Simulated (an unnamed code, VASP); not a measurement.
Si3Ru4: VASP beside the unnamed code

```xyz
7
Lattice="4.9136 0.0000 0.0000 0.0000 4.9136 0.0000 0.0000 0.0000 4.9136" Properties=species:S:1:pos:R:3 pbc="T T T"
Si    2.4568    0.0000    0.0000
Si    0.0000    2.4568    0.0000
Si    0.0000    0.0000    2.4568
Ru    0.0000    2.4568    2.4568
Ru    2.4568    0.0000    2.4568
Ru    2.4568    2.4568    0.0000
Ru    2.4568    2.4568    2.4568
```

Alike in both runs: functional PBE; k mesh 3 × 3 × 3; occupations gaussian, width 0.2 eV; no spin polarisation.

The unnamed code relaxed the structure, and its values are those at the end. VASP's run is a single point on that final structure, the one shown.

```csv
,VASP,unnamed code
version,VASP 6.6.1,unnamed code
potentials or method,"VASP PAW PBE potentials, release 64 (Si, Ru_pv), cutoff 500 eV","scalar-relativistic, plane waves, PAW"
valence electrons in the cell,68,76
```

```csv
,VASP,unnamed code,unnamed code less VASP
gap on the k mesh at the Fermi level (eV),none,none,-
pressure (GPa),0.0,-0.1,-0.06
```

A gap of «none» marks a metal or a gap that the smearing closes. VASP's potentials hold 68 valence electrons a cell and the unnamed code's 76, so a difference there can come from the potentials and not from the codes.

The k mesh is coarse, so the values compare programs but aren't converged.

Time and hardware:

- unnamed code: 4.1 s of wall time on 1 thread of an Intel Xeon Gold 6455B (Sapphire Rapids), started by `dft run input.yaml --threads 1 --pin off --max-ram 2560MiB --backend cpu --events-out ev --progress --plain --runs-dir out`.

Each run was timed once on a host shared with other jobs, which can slow it. The unnamed code's time covers its whole relaxation, of 4 steps. The unnamed code was a development build. These times show the scale of the cost.
